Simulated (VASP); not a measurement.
Write the native input for VASP 6.6.1 that does the following.

| Item | Value |
| --- | --- |
| Task | single point |
| Functional | r2SCAN |
| Potentials or basis | VASP PAW PBE potentials, release 64 (Cr_pv) |
| Cutoff | 550 eV |
| k mesh | 15 × 15 × 15 |
| Occupations | fermi-dirac, width 0.2 eV |
| Spin | no spin polarisation |
| Dipole correction | no |
| Further INCAR settings | ALGO = Normal; EDIFF = 1e-06; NBANDS = 12 |

Crystal: Cr.

```
Cr
1.0
    -1.41496    1.41496    1.41496
     1.41496   -1.41496    1.41496
     1.41496    1.41496   -1.41496
Cr
1
Direct
  0.00000 0.00000 0.00000
```

The input as run:

POSCAR

```
Cr
1.0
   -1.4149597590      1.4149597590      1.4149597590
    1.4149597590     -1.4149597590      1.4149597590
    1.4149597590      1.4149597590     -1.4149597590
Cr
1
Direct
    0.0000000000      0.0000000000      0.0000000000
```

INCAR.step1

```
SYSTEM = Cr
ALGO = Normal ; EDIFF = 1E-5
ENCUT = 550 ; GGA = PE
GGA_COMPAT = .FALSE. ; ISMEAR = -1
LASPH = .TRUE. ; LCHARG = .FALSE.
LREAL = .FALSE. ; LWAVE = .TRUE.
NBANDS = 12 ; NELM = 120
PREC = Accurate ; SIGMA = 0.2
```

INCAR.step2

```
SYSTEM = Cr
ALGO = Normal ; EDIFF = 1E-6
ENCUT = 550 ; GGA_COMPAT = .FALSE.
ISIF = 2 ; ISMEAR = -1
ISTART = 1 ; LASPH = .TRUE.
LCHARG = .FALSE. ; LMIXTAU = .TRUE.
LREAL = .FALSE. ; LWAVE = .FALSE.
METAGGA = R2SCAN ; NBANDS = 12
NELM = 120 ; PREC = Accurate
SIGMA = 0.2
```

KPOINTS

```
k-points
0
G
  15 15 15
  0 0 0
```

Potentials or basis: VASP PAW PBE potentials, release 64 (Cr_pv).

Run with:

```console
$ cat potpaw_PBE.64/Cr_pv/POTCAR > POTCAR
$ cp INCAR.step1 INCAR
$ mpirun -np 1 vasp_std > vasp.out
$ cp INCAR.step2 INCAR
$ mpirun -np 1 vasp_std > vasp.out
```

Results of the run:

The pressure is 1.1 GPa. The band gap on the k mesh is zero (bands 6 and 7 overlap by 3.42 eV).

Caveat: the PAW data sets were made with another functional, which shifts forces and pressure a little; the run has no spin polarisation.

It took 2.7 min on 1 thread of Intel Xeon 8259CL, on a shared host, peak memory 0.11 GiB.
